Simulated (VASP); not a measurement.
Set up this calculation in VASP 6.6.1, as the native input.

- Task: single point
- Functional: LDA
- Potentials or basis: VASP PAW LDA potentials, release 64 (Cu, O)
- Cutoff: 520 eV
- k mesh: 14 × 14 × 14
- Occupations: gaussian, width 0.15 eV
- Spin: no spin polarisation
- Dipole correction: no
- Further INCAR settings: ALGO = Normal; EDIFF = 1e-06; NBANDS = 30

The structure of Cu3O2 lies in POSCAR:

```
Cu3O2
1.0
   -2.0136500000      2.0136500000      3.5884925292
    2.0136500000     -2.0136500000      3.5884925292
    2.0136500000      2.0136500000     -3.5884925292
Cu O
3 2
Direct
    0.2500000000      0.7500000000      0.5000000000
    0.7500000000      0.2500000000      0.5000000000
    0.0000000000      0.0000000000      0.0000000000
    0.0000000000      0.5000000000      0.5000000000
    0.5000000000      0.0000000000      0.5000000000
```

These files were run (other wordings do the same):

INCAR

```
PREC = Accurate
ENCUT = 520
EDIFF = 1E-6
ISMEAR = 0
SIGMA = 0.15
LREAL = F
LASPH = T
NELM = 60
ALGO = Normal
ISIF = 2
LWAVE = F
LCHARG = F
NBANDS = 30
```

KPOINTS

```
regular mesh
0
Gamma
  14 14 14
```

Potentials or basis: VASP PAW LDA potentials, release 64 (Cu, O).

Run with:

```bash
$ cat potpaw_LDA.64/Cu/POTCAR potpaw_LDA.64/O/POTCAR > POTCAR
$ mpirun -np 1 vasp_std > vasp.out
```

It gave:

```json
{"Pressure": "-4.8 GPa", "Band gap on the k mesh": "zero (an odd number of electrons rules out a gap without spin polarisation)"}
```

Caveat: the cell stands under tension.

Run time: 5.2 min on 1 thread of Intel(R) Xeon(R) 6975P-C (Granite Rapids), with other jobs on the host, peak memory 0.43 GiB.
